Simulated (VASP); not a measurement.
Wanted: the native input for a VASP 6.6.1 run.

* Task: single point
* Functional: r2SCAN
* Potentials or basis: VASP PAW PBE potentials, release 64 (Si, Ni)
* Cutoff: 660 eV
* k mesh: 3 × 3 × 3
* Occupations: methfessel-paxton, width 0.1 eV
* Spin: collinear spin, ferromagnetic start
* Starting moments: [0.0, 0.0, 1.5] μB
* Dipole correction: no
* Further INCAR settings: ALGO = Normal; EDIFF = 1e-06; NBANDS = 20

The system is Si2Ni.

```
Si Ni
1.0
     0.00000    2.70300    2.70300
     2.70300    0.00000    2.70300
     2.70300    2.70300    0.00000
Si Ni
2 1
Direct
  0.25000 0.25000 0.25000
  0.78000 0.75000 0.75000
  0.00000 0.00000 0.00000
```

One way to write it, as run:

POSCAR

```
Si2Ni
1.0
    0.0000000000      2.7030000000      2.7030000000
    2.7030000000      0.0000000000      2.7030000000
    2.7030000000      2.7030000000      0.0000000000
Si Ni
2 1
Direct
    0.2500000000      0.2500000000      0.2500000000
    0.7800000000      0.7500000000      0.7500000000
    0.0000000000      0.0000000000      0.0000000000
```

INCAR.step1

```
SYSTEM = Si2Ni
PREC = Accurate ; ENCUT = 660
ISMEAR = 1 ; SIGMA = 0.1
LREAL = .False. ; LASPH = .True.
NELM = 200 ; ISPIN = 2
MAGMOM = 0 0 1.5 ; LMAXMIX = 4
NBANDS = 20 ; GGA = PE
ALGO = Normal ; EDIFF = 1E-5
LWAVE = .True. ; LCHARG = .False.
GGA_COMPAT = .False.
```

INCAR.step2

```
SYSTEM = Si2Ni
PREC = Accurate ; ENCUT = 660
EDIFF = 1E-6 ; ISMEAR = 1
SIGMA = 0.1 ; LREAL = .False.
LASPH = .True. ; NELM = 200
ALGO = Normal ; ISIF = 2
LWAVE = .False. ; LCHARG = .False.
ISPIN = 2 ; MAGMOM = 0 0 1.5
LORBIT = 11 ; LMAXMIX = 4
METAGGA = R2SCAN ; LMIXTAU = .True.
NBANDS = 20 ; ISTART = 1
GGA_COMPAT = .False.
```

KPOINTS

```
Automatic mesh
0
Gamma
  3 3 3
  0 0 0
```

Potentials or basis: VASP PAW PBE potentials, release 64 (Si, Ni).

Command:

```bash
$ cat potpaw_PBE.64/Si/POTCAR potpaw_PBE.64/Ni/POTCAR > POTCAR
$ cp INCAR.step1 INCAR
$ mpirun -np 1 vasp_std > vasp.out
$ cp INCAR.step2 INCAR
$ mpirun -np 1 vasp_std > vasp.out
```

It gave:

The pressure is -3.2 GPa, the largest force is 1.177 eV/Å and the net moment is 0.23 μB per cell. The site moments are Si +0.03; Ni +0.17 μB and the valence electrons inside the program's atomic spheres are Si 1.59; Ni 9.86.

Caveat: the k points lie up to 0.67 Å⁻¹ apart; the PAW data sets were made with another functional, which shifts forces and pressure a little.

Run time: 65 s on 1 thread of Intel Xeon 8481C, with other jobs on the host, peak memory 0.22 GiB.
